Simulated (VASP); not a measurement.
A run of VASP 6.6.1:

File POSCAR:

```
B15P16
1.0
   -4.5480984036      4.5480984036     -4.5480984036
    4.5480984036      4.5480984036      4.5480984036
    4.5480984036     -4.5480984036     -4.5480984036
B P
15 16
Direct
    0.0000000000      0.0000000000      0.0000000000
    0.0000000000      0.2500000000      0.7500000000
    0.0000000000      0.5000000000      0.5000000000
    0.0000000000      0.7500000000      0.2500000000
    0.2500000000      0.0000000000      0.7500000000
    0.2500000000      0.2500000000      0.5000000000
    0.2500000000      0.7500000000      0.0000000000
    0.5000000000      0.0000000000      0.5000000000
    0.5000000000      0.2500000000      0.2500000000
    0.5000000000      0.5000000000      0.0000000000
    0.5000000000      0.7500000000      0.7500000000
    0.7500000000      0.0000000000      0.2500000000
    0.7500000000      0.2500000000      0.0000000000
    0.7500000000      0.5000000000      0.7500000000
    0.7500000000      0.7500000000      0.5000000000
    0.0000000000      0.0000000000      0.7500000000
    0.0000000000      0.2500000000      0.5000000000
    0.0000000000      0.5000000000      0.2500000000
    0.0000000000      0.7500000000      0.0000000000
    0.2500000000      0.0000000000      0.5000000000
    0.2500000000      0.2500000000      0.2500000000
    0.2500000000      0.5000000000      0.0000000000
    0.2500000000      0.7500000000      0.7500000000
    0.5000000000      0.0000000000      0.2500000000
    0.5000000000      0.2500000000      0.0000000000
    0.5000000000      0.5000000000      0.7500000000
    0.5000000000      0.7500000000      0.5000000000
    0.7500000000      0.0000000000      0.0000000000
    0.7500000000      0.2500000000      0.7500000000
    0.7500000000      0.5000000000      0.5000000000
    0.7500000000      0.7500000000      0.2500000000
```

Contents of INCAR.step1:

```
  PREC = Accurate
  ENCUT = 420
  EDIFF = 1E-5
  ISMEAR = -1
  SIGMA = 0.01
  LREAL = Auto
  LASPH = T
  NELM = 200
  ALGO = Normal
  ISIF = 2
  LWAVE = T
  ISPIN = 2
  MAGMOM = 0.02 0.02 -0.01 -0.01 0.01 0.02 0.02 0.02 -0.01 -0.01 0.02 0.01 -0.01 0.01 -0.01 0.01 0.02 -0.22 0.02 0.02 0.17 0.17 0.02 0.01 -0.02 0.01 0.17 0.02 0.02 -0.02 -0.02
  LORBIT = 11
  NUPDOWN = 1.0
  NBANDS = 88
  GGA = PE
  GGA_COMPAT = F
```

INCAR.step2

```
  PREC = Accurate
  ENCUT = 420
  EDIFF = 1E-6
  ISMEAR = -1
  SIGMA = 0.01
  LREAL = Auto
  LASPH = T
  NELM = 200
  ALGO = Normal
  ISIF = 2
  LWAVE = F
  LCHARG = T
  ISPIN = 2
  MAGMOM = 0.02 0.02 -0.01 -0.01 0.01 0.02 0.02 0.02 -0.01 -0.01 0.02 0.01 -0.01 0.01 -0.01 0.01 0.02 -0.22 0.02 0.02 0.17 0.17 0.02 0.01 -0.02 0.01 0.17 0.02 0.02 -0.02 -0.02
  LORBIT = 11
  NUPDOWN = 1.0
  GGA = B3
  LHFCALC = T
  AEXX = 0.2
  AGGAX = 0.72
  AGGAC = 0.81
  ALDAC = 0.19
  PRECFOCK = Fast
  LELF = T
  LVHAR = T
  NBANDS = 88
  ISTART = 1
  GGA_COMPAT = F
```

The input KPOINTS:

```
Automatic mesh
0
Gamma
  1 1 1
  0.25 0.25 0.25
```

Potentials or basis: VASP PAW PBE potentials, release 64 (B, P).

The run is started by

```bash
$ cat potpaw_PBE.64/B/POTCAR potpaw_PBE.64/P/POTCAR > POTCAR
$ cp INCAR.step1 INCAR
$ mpirun -np 1 vasp_std > vasp.out
$ cp INCAR.step2 INCAR
$ mpirun -np 1 vasp_std > vasp.out
```

Hardware: 1 thread of AMD EPYC 7R13 (shared host).

Question: Estimate the wall time of this run.

Answer: It took 22 min on 1 thread of AMD EPYC 7R13 (shared host), peak memory 0.57 GiB. Counts: k points 1.
